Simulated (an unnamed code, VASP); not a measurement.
**Two plane-wave programs on In3GaAs4**

```xyz
8
Lattice="4.2880 0.0000 0.0000 -2.1440 3.7135 0.0000 0.0000 0.0000 14.1359" Properties=species:S:1:pos:R:3 pbc="T T T"
In    0.0000    2.4757    0.0022
In    2.1440    1.2378    3.6235
In    2.1440    1.2378   10.5191
Ga    0.0000    2.4757    7.0731
As    0.0000    2.4757    2.6779
As    0.0000    2.4757    9.5767
As    2.1440    1.2378    6.3138
As    2.1440    1.2378   13.1951
```

Alike in both runs: task single point; functional PBE; k mesh 6 × 6 × 2; occupations gaussian, width 0.2 eV; no spin polarisation.

```csv
,VASP,unnamed code
version,VASP 6.6.1,unnamed code
potentials or method,"VASP PAW PBE potentials, release 64 (In_d, Ga_d, As)","scalar-relativistic, plane waves, PAW"
plane-wave cutoff (eV),520,420
valence electrons in the cell,72,112
```

```tsv
	VASP	unnamed code	unnamed code less VASP
gap on the k mesh at the Fermi level (eV)	none	none	-
pressure (GPa)	0.1	0.1	-0.07
traceless stress, the component that is largest in VASP (GPa)	-0.09	-0.08	+0.001
rms of the force components (eV/Å)	0.012	0.011	-0.0005
```

Atom by atom the forces differ by 0.002 eV/Å (rms over components). A gap of «none» marks a metal or a gap that the smearing closes. VASP's potentials hold 72 valence electrons a cell and the unnamed code's 112, so a difference there can come from the potentials and not from the codes.

How long it took:

|  | VASP | unnamed code |
| --- | --- | --- |
| wall time | not given | 16 s |
| run on | 1 core | 1 thread |
| processor | Intel Xeon 6975P-C (Granite Rapids) | Intel Xeon Platinum 8375C (Ice Lake) |
| launch command | `mpirun -np 1 vasp_std > vasp.out` | `dft run input.yaml --threads 1 --pin off --max-ram 2560MiB --backend cpu --events-out ev --progress --plain --runs-dir out` |

Each time is that of a single run on a shared host, so it is rough. A time includes anything else that the run computed. The unnamed code was a development build. These times show the scale of the cost.
